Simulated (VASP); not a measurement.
# MoS2: single point with PBE

MoS2:

```xyz
6
Lattice="3.1690 0.0000 0.0000 -1.5845 2.7444 0.0000 0.0000 0.0000 12.3240" Properties=species:S:1:pos:R:3 pbc="T T T"
Mo    0.0000    1.8296    3.0810
Mo    1.5845    0.9148    9.2430
S     0.0000    1.8296    7.6779
S     1.5845    0.9148    1.5159
S     0.0000    1.8296   10.8081
S     1.5845    0.9148    4.6461
```

```yaml
Program: VASP 6.6.1
Task: single point
Functional: PBE
Potentials_or_basis: VASP PAW PBE potentials, release 64 (Mo_sv, S)
Cutoff: 500 eV
k_mesh: 8 × 8 × 2
Occupations: fermi-dirac, width 0.1 eV
Spin: no spin polarisation
```

```yaml
Pressure: 1.9 GPa
Largest_force: 0.078 eV/Å
Band_gap_on_the_k_mesh: 0.99 eV (least direct gap 1.94 eV)
```

Forces on the atoms (eV/Å):
```
Mo   0.000  0.000  0.000
Mo   0.000  0.000  0.000
S    0.000  0.000  0.078
S    0.000  0.000  0.078
S    0.000  0.000 -0.078
S    0.000  0.000 -0.078
```

Stress tensor (GPa, compression positive):
```
1.74 0.00 0.00
0.00 1.74 0.00
0.00 0.00 2.09
```

Levels at points of the mesh, in eV from the valence-band top:
```
           k point  band 24  band 25  band 26  band 27  band 28  band 29
(0.00, 0.00, 0.00)    -1.18    -1.14     0.00     2.11     2.11     2.14
(0.50, 0.00, 0.00)    -1.52    -1.39    -1.27     1.61     1.66     2.01
(0.00, 0.00, 0.50)    -2.14    -0.26    -0.26     2.11     2.11     2.11
(0.50, 0.00, 0.50)    -1.62    -1.32    -1.32     1.64     1.64     2.15
```

Run time: 86 s on 1 thread of Intel(R) Xeon(R) Processor (Emerald Rapids), with other jobs on the host, peak memory 0.24 GiB.

Caveat: this functional lacks dispersion, which binds layers or chains, so the pressure and a relaxed spacing across them are unreliable. A k mesh can miss the band edges.
